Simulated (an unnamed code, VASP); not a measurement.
## One calculation of AlCu3, two programs

```
Al Cu
1.0
    -0.33132    2.65533    2.65533
     2.65533   -0.33132    2.65533
     2.65533    2.65533   -0.33132
Al Cu
1 3
Direct
  0.00000 0.00000 0.00000
  0.50000 0.50000 0.50000
  0.25000 0.25000 0.25000
  0.75000 0.75000 0.75000
```

Alike in both runs: task single point; functional LDA; k mesh 14 × 14 × 14; occupations gaussian, width 0.15 eV; no spin polarisation.

|  | VASP | unnamed code |
| --- | --- | --- |
| version | VASP 6.6.1 | unnamed code |
| potentials or method | VASP PAW LDA potentials, release 64 (Al, Cu) | scalar-relativistic, plane waves, PAW |
| plane-wave cutoff (eV) | 520 | 520 |
| valence electrons in the cell | 36 | 60 |

|  | VASP | unnamed code | unnamed code less VASP |
| --- | --- | --- | --- |
| gap on the k mesh at the Fermi level (eV) | none | none | - |
| pressure (GPa) | 17.5 | 16.8 | -0.62 |
| traceless stress, the component that is largest in VASP (GPa) | 25.28 | 25.21 | -0.076 |
| rms of the force components (eV/Å) | 0.060 | 0.067 | +0.0069 |

The unnamed code warns that its potentials were made for another functional, while VASP's fit it. LDA's correlation is that of Perdew and Zunger in VASP and of Perdew and Wang (1992) in the unnamed code. Atom by atom the forces differ by 0.007 eV/Å (rms over components). A gap of «none» marks a metal or a gap that the smearing closes. VASP's potentials hold 36 valence electrons a cell and the unnamed code's 60, so a difference there can come from the potentials and not from the codes.

Cost of the runs:

- unnamed code: 45 s of wall time on 2 threads of an Arm Neoverse N1, started by `dft run input.yaml --threads 2 --pin off --max-ram 4096MiB --backend cpu --events-out ev --progress --plain --runs-dir out`.

Each time is that of a single run on a host shared with other jobs, which can slow it. A run may also have computed things that aren't shown. The unnamed code was a development build. These times show the scale of the cost.
